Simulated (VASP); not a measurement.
# Li (Im-3m) in VASP: notebook

The runs below take Li through single point, relaxation of volume and atoms at fixed shape, with PBE.

Program: VASP 6.6.1. These are calculated values, not measurements. Logs are shortened: lines on timing, memory, paths and dates and some standing lists are left out, and cuts for length are marked.

## Step 1: The cell of the first run

Symmetry: Im-3m, No. 229, cubic system. Conventional cell: a = 3.437 Å, b = 3.437 Å, c = 3.437 Å, α = 90.00°, β = 90.00°, γ = 90.00°. Within 3.9 Å of Li (site symmetry m-3m) lie 14 Li at 2.98 to 3.44 Å.

## Step 2: Single point, PBE

Input file INCAR:

```
ALGO     = Normal         # electronic algorithm
EDIFF    = 1E-6           # SCF threshold, eV
ENCUT    = 750            # plane-wave cutoff, eV
GGA      = PE             # functional
GGA_COMPAT= F            
ISIF     = 2              # what is computed and relaxed
ISMEAR   = 1              # smearing method
LASPH    = T              # aspherical terms in the spheres
LCHARG   = T              # write CHGCAR
LELF     = T              # ELF
LREAL    = F              # projectors in reciprocal space
LVHAR    = T            
LWAVE    = F              # write WAVECAR
NBANDS   = 8              # bands
NELM     = 120            # most SCF steps
PREC     = Accurate       # precision mode
SIGMA    = 0.02           # smearing width, eV
```

Input file KPOINTS:

```
k-points
0
Gamma
  8 8 8
```

Input file POSCAR:

```
Li
1.0
   -1.7184035048      1.7184035048      1.7184035048
    1.7184035048     -1.7184035048      1.7184035048
    1.7184035048      1.7184035048     -1.7184035048
Li
1
Direct
    0.0000000000      0.0000000000      0.0000000000
```

Potentials or basis: VASP PAW PBE potentials, release 64 (Li_sv).

On the command line:

```console
$ cat potpaw_PBE.64/Li_sv/POTCAR > POTCAR
$ mpirun -np 1 vasp_std > vasp.out
```

OUTCAR:

```text
EDIFF = 1E-6
   ENCUT = 750
   GGA = PE
   ISIF = 2
   ISMEAR = 1
   LASPH = T
   LREAL = F
   NELM = 120
   PREC = Accurate

 ion  position               nearest neighbor table
   1  0.000  0.000  0.000-

  LATTYP: Found a body centered cubic cell.
 ALAT       =     3.4368070096

  Lattice vectors:

 A1 = (  -1.7184035048,   1.7184035048,   1.7184035048)
 A2 = (   1.7184035048,  -1.7184035048,   1.7184035048)
 A3 = (   1.7184035048,   1.7184035048,  -1.7184035048)

Analysis of symmetry for initial positions (statically):
=====================================================================
 Subroutine PRICEL returns:
 Original cell was already a primitive cell.

 Routine SETGRP: Setting up the symmetry group for a
 body centered cubic supercell.

 Subroutine GETGRP returns: Found 48 space group operations
 (whereof 48 operations were pure point group operations)
 out of a pool of 48 trial point group operations.

The static configuration has the point symmetry O_h .

Analysis of symmetry for dynamics (positions and initial velocities):
=====================================================================
 Subroutine PRICEL returns:
 Original cell was already a primitive cell.

 Routine SETGRP: Setting up the symmetry group for a
 body centered cubic supercell.

 Subroutine GETGRP returns: Found 48 space group operations
 (whereof 48 operations were pure point group operations)
 out of a pool of 48 trial point group operations.

The dynamic configuration has the point symmetry O_h .

 Subroutine INISYM returns: Found 48 space group operations
 (whereof 48 operations are pure point group operations),
 and found     1 'primitive' translations

----------------------------------------------------------------------------------------

                                     Primitive cell

  volume of cell :      20.2972

  direct lattice vectors                    reciprocal lattice vectors
    -1.718403505  1.718403505  1.718403505     0.000000000  0.290967749  0.290967749
     1.718403505 -1.718403505  1.718403505     0.290967749  0.000000000  0.290967749
     1.718403505  1.718403505 -1.718403505     0.290967749  0.290967749  0.000000000

  length of vectors
     2.976362178  2.976362178  2.976362178     0.411490537  0.411490537  0.411490537

  position of ions in fractional coordinates (direct lattice)
     0.000000000  0.000000000  0.000000000

  ion indices of the primitive-cell ions
   primitive index   ion index
                 1           1

----------------------------------------------------------------------------------------

 KPOINTS: k-points

Automatic generation of k-mesh.
 Grid dimensions read from file:
 generate k-points for:    8    8    8

 Generating k-lattice:

  Cartesian coordinates                     Fractional coordinates (reciprocal lattice)
     0.000000000  0.036370969  0.036370969     0.125000000  0.000000000  0.000000000
     0.036370969  0.000000000  0.036370969     0.000000000  0.125000000  0.000000000
     0.036370969  0.036370969  0.000000000     0.000000000  0.000000000  0.125000000

  Length of vectors
     0.051436317  0.051436317  0.051436317

  Shift w.r.t. Gamma in fractional coordinates (k-lattice)
     0.000000000  0.000000000  0.000000000

 Subroutine IBZKPT returns following result:
 ===========================================

 Found     29 irreducible k-points:

 Following reciprocal coordinates:
            Coordinates               Weight
  0.000000  0.000000  0.000000      1.000000
  0.125000  0.000000  0.000000     12.000000
  0.250000  0.000000  0.000000     12.000000
  0.375000  0.000000  0.000000     12.000000
  0.500000  0.000000  0.000000      6.000000
  0.125000  0.125000  0.000000     24.000000
[... 16 lines left out ...]
 -0.250000  0.250000  0.250000      6.000000
 -0.375000  0.375000  0.250000     24.000000
 [... further k-points ...]
   k-points           NKPTS =     29   k-points in BZ     NKDIM =     29   number of bands    NBANDS=      8
   number of dos      NEDOS =    301   number of ions     NIONS =      1
   total plane-waves  NPLWV =  21952
   dimension x,y,z NGX =    28 NGY =   28 NGZ =   28
   dimension x,y,z NGXF=    56 NGYF=   56 NGZF=   56
   ions per type =               1
   NGX,Y,Z   is equivalent  to a cutoff of  15.64, 15.64, 15.64 a.u.
   NGXF,Y,Z  is equivalent  to a cutoff of  31.28, 31.28, 31.28 a.u.
 SYSTEM =  unknown system
   PREC   = accura    normal or accurate (medium, high low for compatibility)
   ISTART =      0    job   : 0-new  1-cont  2-samecut
   ICHARG =      2    charge: 1-file 2-atom 10-const
   ISPIN  =      1    spin polarized calculation?
   LNONCOLLINEAR =      F non collinear calculations
   LSORBIT =      F    spin-orbit coupling
   LASPH  =      T    aspherical Exc in radial PAW
   ENCUT  =  750.0 eV  55.12 Ry    7.42 a.u.   6.65  6.65  6.65*2*pi/ulx,y,z
   NELM   =    120;   NELMIN=  2; NELMDL= -5     # of ELM steps
   EDIFF  = 0.1E-05   stopping-criterion for ELM
   LREAL  =      F    real-space projection
   EDIFFG = 0.1E-04   stopping-criterion for IOM
   NSW    =      0    number of steps for IOM
   IBRION =     -1    ionic relax: 0-MD 1-quasi-New 2-CG
   NFREE  =      0    steps in history (QN), initial steepest desc. (CG)
   ISIF   =      2    stress and relaxation
   ISYM   =      2    0-nonsym 1-usesym 2-fastsym
   POTIM  = 0.5000    time-step for ionic-motion
   TEBEG  =    0.0;   TEEND  =   0.0 temperature during run
   PSTRESS=    0.0 pullay stress
   NELECT =       3.0000    total number of electrons
   NUPDOWN=      -1.0000    fix difference up-down
   EMIN   =  10.00;   EMAX   =-10.00  energy-range for DOS
   EFERMI =   0.00;   METHOD = LEGACY
   ISMEAR =     1;   SIGMA  =   0.02  broadening in eV -4-tet -1-fermi 0-gaus
   EFERMI_NEDOS =   21; number of points for ismear=-14 and -15
   IALGO  =     38    algorithm
   IMIX   =      4    mixing-type and parameters
     AMIX     =   0.40;   BMIX     =  1.00
     AMIX_MAG =   1.60;   BMIX_MAG =  1.00
  volume/ion in A,a.u.               =      20.30       136.97
  Fermi-wavevector in a.u.,A,eV,Ry     =   0.865572  1.635695 10.193698  0.749216
  Thomas-Fermi vector in A             =   1.983835
   LORBIT       =      0    0 simple, 1 ext, 2 COOP (PROOUT), +10 PAW based schemes
   GGA     = PE    functional components
   LHFCALC =     F    Hartree Fock is set to
   AEXX    =    0.0000 exact exchange contribution
   IVDW    =     0    specifies the selected vdW correction
   LEPSILON=     F    determine dielectric tensor
   LRPA    =     F    only Hartree local field effects (RPA)
 non-spin polarized calculation
 Methfessel and Paxton  Order N= 1 SIGMA  =   0.02
  energy-cutoff  :      750.00
  volume of cell :       20.30
 maximum number of plane-waves:       962
   NGX = 13   NGY = 13   NGZ = 13

 number of electron       3.0000004 magnetization

 Free energy of the ion-electron system (eV)
  ---------------------------------------------------
  ext. energy  EPLUGINS =         0.00000000
  ---------------------------------------------------
  free energy    TOTEN  =        -1.89164147 eV

  energy without entropy =       -1.89140649  energy(sigma->0) =       -1.89156314

 E-fermi :   0.7051     XC(G=0):  -7.0410

 val. band max:        0.5884097966   @ k =   0.2500   0.2500   0.0000
 cond. band min:       0.7144888471   @ k =   0.3750   0.1250   0.0000
 fundamental gap:      0.1260790505
 Fermi energy:         0.7050546388

 k-point     1 :       0.0000    0.0000    0.0000
  band No.  band energies     occupation
      1     -45.9026      2.00000
      2      -2.9493      2.00000
      3      15.2126      0.00000
      4      15.2126      0.00000
      5      15.2126      0.00000
      6      19.9803      0.00000
      7      19.9803      0.00000
      8      19.9803      0.00000

 k-point     2 :       0.1250    0.0000    0.0000
  band No.  band energies     occupation
      1     -45.8997      2.00000
      2      -2.6526      2.00000
      3      13.2448      0.00000
      4      14.0326      0.00000
      5      14.7150      0.00000
      6      17.7793      0.00000
      7      17.7944      0.00000
      8      19.8200      0.00000

 k-point     3 :       0.2500    0.0000    0.0000
  band No.  band energies     occupation
      1     -45.8929      2.00000
      2      -1.7642      2.00000
      3       9.3047      0.00000
      4      12.4100      0.00000
      5      13.6384      0.00000
      6      15.8214      0.00000
      7      17.3080      0.00000
      8      20.2762      0.00000

 k-point     4 :       0.3750    0.0000    0.0000
  band No.  band energies     occupation
      1     -45.8861      2.00000
      2      -0.3362      2.00000
      3       5.7837      0.00000
      4      11.3398      0.00000
      5      12.7639      0.00000
      6      14.6368      0.00000
      7      17.5185      0.00000
      8      21.8110      0.00000

 k-point     5 :       0.5000    0.0000    0.0000
  band No.  band energies     occupation
      1     -45.8833      2.00000
      2       0.8664     -0.00000
      3       3.8633      0.00000
      4      10.9745      0.00000
      5      12.4472      0.00000
      6      14.2412      0.00000
      7      17.7124      0.00000
      8      23.1970      0.00000
[... 177 lines left out ...]
 k-point    22 :       0.2500    0.2500    0.2500
  band No.  band energies     occupation
      1     -45.8818      2.00000
      2       4.0010      0.00000
      3       4.0010      0.00000
      4       4.0010      0.00000
      5       9.0228      0.00000
      6      24.2151      0.00000
      7      24.2151      0.00000
      8      24.2151      0.00000

 k-point    23 :      -0.2500    0.2500    0.2500
  band No.  band energies     occupation
      1     -45.8848      2.00000
      2      -0.5316      2.00000
      3       9.1531      0.00000
      4       9.1531      0.00000
      5      11.5698      0.00000
      6      13.3126      0.00000
      7      21.4250      0.00000
      8      21.4251      0.00000

 k-point    24 :      -0.3750    0.3750    0.2500
  band No.  band energies     occupation
      1     -45.8791      2.00000
      2       0.9799     -0.00000
      3       6.5150      0.00000
      4       8.0293      0.00000
      5      11.4430      0.00000
      6      13.4801      0.00000
      7      17.8750      0.00000
      8      21.0058      0.00000

 [... further k-points ...]

------------------------ aborting loop because EDIFF is reached ----------------------------------------

  FORCE on cell =-STRESS in cart. coord.  units (eV):
  Direction    XX          YY          ZZ          XY          YZ          ZX
  --------------------------------------------------------------------------------------
  -------------------------------------------------------------------------------------
  Total       -0.0101276     -0.0101276     -0.0101276     -0.0000000     -0.0000000     -0.0000000
  in kB       -0.7994350     -0.7994350     -0.7994350     -0.0000000     -0.0000000     -0.0000000
  external PRESSURE =      -0.7994350 kB  Pullay stress =       0.0000000 kB

 VOLUME and BASIS-vectors are now :
 -----------------------------------------------------------------------------
  energy-cutoff  :      750.00
  volume of cell :       20.30
      direct lattice vectors                 reciprocal lattice vectors
    -1.718403505  1.718403505  1.718403505     0.000000000  0.290967749  0.290967749
     1.718403505 -1.718403505  1.718403505     0.290967749  0.000000000  0.290967749
     1.718403505  1.718403505 -1.718403505     0.290967749  0.290967749  0.000000000

 POSITION                                       TOTAL-FORCE (eV/Angst)
 -----------------------------------------------------------------------------------
      0.00000      0.00000      0.00000        -0.000000      0.000000     -0.000000
 -----------------------------------------------------------------------------------
    total drift:                               -0.000000     -0.000000     -0.000000

  FREE ENERGIE OF THE ION-ELECTRON SYSTEM (eV)
  ---------------------------------------------------
  free  energy   TOTEN  =        -1.8916414687 eV

  energy  without entropy=       -1.8914064852  energy(sigma->0) =       -1.89156314
```

Run time: 5.3 s. Hardware: 1 thread of Intel Xeon (Emerald Rapids), shared host; peak memory 0.14 GiB.

What came out:

* Free energy: -1.8916 eV
* Pressure: -0.1 GPa
* Band gap on the k mesh: zero (an odd number of electrons rules out a gap without spin polarisation)

## Step 3: Relaxation of volume and atoms at fixed shape, PBE

This run uses another cell than the first one, of 21.61 Å³/atom.

Input file INCAR:

```
SYSTEM = Li
PREC = Accurate ; ENCUT = 750
EDIFF = 1E-7 ; ISMEAR = 1
SIGMA = 0.02 ; LREAL = .False.
LASPH = .True. ; NELM = 120
ALGO = Normal ; ISIF = 8
LWAVE = .False. ; LCHARG = .False.
GGA = PE ; IBRION = 2
NSW = 60 ; EDIFFG = -0.02
GGA_COMPAT = .False. ; NELMIN = 4
```

Input file KPOINTS:

```
Automatic mesh
0
Gamma
  8 8 8
  0 0 0
```

Input file POSCAR:

```
Li
1.0
   -1.7546500000      1.7546500000      1.7546500000
    1.7546500000     -1.7546500000      1.7546500000
    1.7546500000      1.7546500000     -1.7546500000
Li
1
Direct
    0.0000000000      0.0000000000      0.0000000000
```

Potentials or basis: VASP PAW PBE potentials, release 64 (Li_sv).

On the command line:

```console
$ cat potpaw_PBE.64/Li_sv/POTCAR > POTCAR
$ mpirun -np 1 vasp_std > vasp.out
```

OUTCAR:

```text
SYSTEM = Li
   PREC = Accurate
   ENCUT = 750
   EDIFF = 1E-7
   ISMEAR = 1
   LREAL = .False.
   LASPH = .True.
   NELM = 120
   ISIF = 8
   GGA = PE
   IBRION = 2
   NSW = 60
   EDIFFG = -0.02
   NELMIN = 4

 ion  position               nearest neighbor table
   1  0.000  0.000  0.000-

  LATTYP: Found a body centered cubic cell.
 ALAT       =     3.5093000000

  Lattice vectors:

 A1 = (  -1.7546500000,   1.7546500000,   1.7546500000)
 A2 = (   1.7546500000,  -1.7546500000,   1.7546500000)
 A3 = (   1.7546500000,   1.7546500000,  -1.7546500000)

Analysis of symmetry for initial positions (statically):
=====================================================================
 Subroutine PRICEL returns:
 Original cell was already a primitive cell.

 Routine SETGRP: Setting up the symmetry group for a
 body centered cubic supercell.

 Subroutine GETGRP returns: Found 48 space group operations
 (whereof 48 operations were pure point group operations)
 out of a pool of 48 trial point group operations.
[... 168 lines left out ...]
  --------------------------------------------------------------------------------------
  -------------------------------------------------------------------------------------
  Total       -0.1167540     -0.1167540     -0.1167540     -0.0000000      0.0000000      0.0000000
  in kB       -8.6566679     -8.6566679     -8.6566679     -0.0000000      0.0000000      0.0000000
  external PRESSURE =      -8.6566679 kB  Pullay stress =       0.0000000 kB
[... 57 lines left out ...]
--------------------------------------- Ionic step        3  -------------------------------------------

 number of electron       3.0000004 magnetization

 Free energy of the ion-electron system (eV)
  ---------------------------------------------------
  ext. energy  EPLUGINS =         0.00000000
  ---------------------------------------------------
  free energy    TOTEN  =        -1.89242559 eV

  energy without entropy =       -1.89219060  energy(sigma->0) =       -1.89234726

 E-fermi :   0.6965     XC(G=0):  -7.0338

 val. band max:        0.5794147516   @ k =   0.2500   0.2500   0.0000
 cond. band min:       0.7059587944   @ k =   0.3750   0.1250   0.0000
 fundamental gap:      0.1265440428
 Fermi energy:         0.6965245860

 k-point     1 :       0.0000    0.0000    0.0000
  band No.  band energies     occupation
      1     -45.9161      2.00000
      2      -2.9537      2.00000
      3      15.1732      0.00000
      4      15.1732      0.00000
      5      15.1732      0.00000
[... 177 lines left out ...]
 k-point    24 :      -0.3750    0.3750    0.2500
  band No.  band energies     occupation
      1     -45.8930      2.00000
      2       0.9700     -0.00000
      3       6.4946      0.00000
      4       8.0064      0.00000
      5      11.4132      0.00000

 [... further k-points ...]

------------------------ aborting loop because EDIFF is reached ----------------------------------------

  FORCE on cell =-STRESS in cart. coord.  units (eV):
  Direction    XX          YY          ZZ          XY          YZ          ZX
  --------------------------------------------------------------------------------------
  -------------------------------------------------------------------------------------
  Total       -0.0117947     -0.0117947     -0.0117947      0.0000000      0.0000000      0.0000000
  in kB       -0.9282596     -0.9282596     -0.9282596      0.0000000      0.0000000      0.0000000
  external PRESSURE =      -0.9282596 kB  Pullay stress =       0.0000000 kB
[... 16 lines left out ...]
  FREE ENERGIE OF THE ION-ELECTRON SYSTEM (eV)
  ---------------------------------------------------
  free  energy   TOTEN  =        -1.8924255855 eV

  energy  without entropy=       -1.8921906020  energy(sigma->0) =       -1.89234726

 reached required accuracy - stopping structural energy minimisation
```

OSZICAR:

```text
N       E                     dE             d eps       ncg     rms          rms(c)
DAV:   1     0.126595254914E+01    0.12660E+01   -0.84422E+02   290   0.531E+02
DAV:   2    -0.167781468376E+01   -0.29438E+01   -0.27993E+01   370   0.651E+01
DAV:   3    -0.188772252584E+01   -0.20991E+00   -0.19798E+00   405   0.112E+01
[... 23 lines left out ...]
DAV:   5    -0.189242108127E+01   -0.22146E-04   -0.11713E-04   295   0.137E-01    0.963E-03
DAV:   6    -0.189242542018E+01   -0.43389E-05   -0.72595E-06   380   0.238E-02    0.892E-04
DAV:   7    -0.189242531249E+01    0.10769E-06   -0.33319E-07   305   0.658E-03    0.125E-03
DAV:   8    -0.189242551417E+01   -0.20168E-06   -0.12912E-08   155   0.188E-03    0.344E-04
DAV:   9    -0.189242558549E+01   -0.71320E-07   -0.20528E-09   145   0.821E-04
   3 F= -.18924256E+01 E0= -.18923473E+01  d E =-.386692E-02
```

It took 13 s on 1 thread of Intel Xeon 8481C, shared host; peak memory 0.14 GiB.

What came out:

```yaml
Free_energy: -1.8924 eV
Relaxed_volume: 20.36 Å³/atom
Relaxed_cell: a = 2.979 Å, b = 2.979 Å, c = 2.979 Å, α = 109.47°, β = 109.47°, γ = 109.47°
Space_group_after_relaxing_to_0.1_Å: Im-3m (No. 229)
Energy_gained_by_relaxing: 3.9 meV/atom
Ionic_steps: 3
Pressure_after_relaxing: -0.1 GPa
Band_gap_on_the_k_mesh: zero (an odd number of electrons rules out a gap without spin polarisation)
```

Step by step:
| step | energy change (eV) | largest force (eV/Å) | pressure (GPa) | volume (Å³) |
| --- | --- | --- | --- | --- |
| 1 | 0.0000 | 0.0000 | -0.87 | 21.61 |
| 2 | -0.0017 | 0.0000 | -0.66 | 21.25 |
| 3 | -0.0039 | 0.0000 | -0.09 | 20.36 |

Final structure:
```
Li
1.0
    -1.72011    1.72011    1.72011
     1.72011   -1.72011    1.72011
     1.72011    1.72011   -1.72011
Li
1
Cartesian
  0.0000 0.0000 0.0000
```

Levels at points of the mesh, in eV from the Fermi level:
```tsv
k point	band 1	band 2	band 3	band 4	band 5
(0.00, 0.00, 0.00)	-46.61	-3.65	14.48	14.48	14.48
(0.50, 0.00, 0.00)	-46.59	0.16	3.15	10.25	11.72
(0.50, 0.50, 0.50)	-46.58	5.42	5.42	5.42	7.67
```

The gap in the log of VASP goes by the Fermi energy; the results here count the filled bands.